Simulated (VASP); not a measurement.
A run of VASP 6.6.1:

POSCAR

```
Cs2InBiF6
1.0
    0.0000000000      4.9453068784      4.9453068784
    4.9453068784      0.0000000000      4.9453068784
    4.9453068784      4.9453068784      0.0000000000
Cs In Bi F
2 1 1 6
Direct
    0.7500000000      0.7500000000      0.7500000000
    0.2500000000      0.2500000000      0.2500000000
    0.5000000000      0.5000000000      0.5000000000
    0.0000000000      0.0000000000      0.0000000000
    0.7684688247      0.2315311753      0.2315311753
    0.2315311753      0.2315311753      0.7684688247
    0.2315311753      0.7684688247      0.7684688247
    0.2315311753      0.7684688247      0.2315311753
    0.7684688247      0.2315311753      0.7684688247
    0.7684688247      0.7684688247      0.2315311753
```

Contents of INCAR.step1:

```
SYSTEM = Cs2InBiF6
PREC     = Accurate       ! precision mode
ENCUT    = 520            ! plane-wave cutoff, eV
ISMEAR   = 0              ! smearing method
SIGMA    = 0.02           ! smearing width, eV
LREAL    = .False.        ! projectors in reciprocal space
LASPH    = .True.         ! aspherical terms in the spheres
NELM     = 80             ! most SCF steps
GGA      = PE             ! functional
ALGO     = Normal         ! electronic algorithm
EDIFF    = 1E-4           ! SCF threshold, eV
LWAVE    = .True.         ! write WAVECAR
LCHARG   = .False.        ! write CHGCAR
KPAR     = 4
```

INCAR.step2

```
SYSTEM = Cs2InBiF6
PREC     = Accurate       ! precision mode
ENCUT    = 520            ! plane-wave cutoff, eV
EDIFF    = 1E-6           ! SCF threshold, eV
ISMEAR   = 0              ! smearing method
SIGMA    = 0.02           ! smearing width, eV
LREAL    = .False.        ! projectors in reciprocal space
LASPH    = .True.         ! aspherical terms in the spheres
NELM     = 80             ! most SCF steps
ALGO     = Normal         ! electronic algorithm
ISIF     = 2              ! what is computed and relaxed
LWAVE    = .False.        ! write WAVECAR
LCHARG   = .False.        ! write CHGCAR
METAGGA  = R2SCAN         ! meta-GGA
LMIXTAU  = .True.       
IBRION   = 2              ! ionic algorithm
NSW      = 50             ! ionic steps
EDIFFG   = -0.01          ! ionic threshold
ISTART   = 1            
KPAR     = 4
```

Contents of KPOINTS:

```
Automatic mesh
0
Gamma
  6 6 6
  0 0 0
```

Potentials or basis: VASP PAW PBE potentials, release 64 (Cs_sv, In_d, Bi_d, F).

The run is started by

```console
$ cat potpaw_PBE.64/Cs_sv/POTCAR potpaw_PBE.64/In_d/POTCAR potpaw_PBE.64/Bi_d/POTCAR potpaw_PBE.64/F/POTCAR > POTCAR
$ cp INCAR.step1 INCAR
$ mpirun -np 4 vasp_std > vasp.out
$ cp INCAR.step2 INCAR
$ mpirun -np 4 vasp_std > vasp.out
```

Hardware: 4 MPI ranks on AMD EPYC 9R45 96-Core Processor (Zen 5), with other jobs on the host.

Q: How long does it take, and how much memory?

A: It took 8.5 min on 4 MPI ranks on AMD EPYC 9R45 96-Core Processor (Zen 5) (shared host), peak memory 0.59 GiB a rank. Counts: k points 16, ion steps 3.
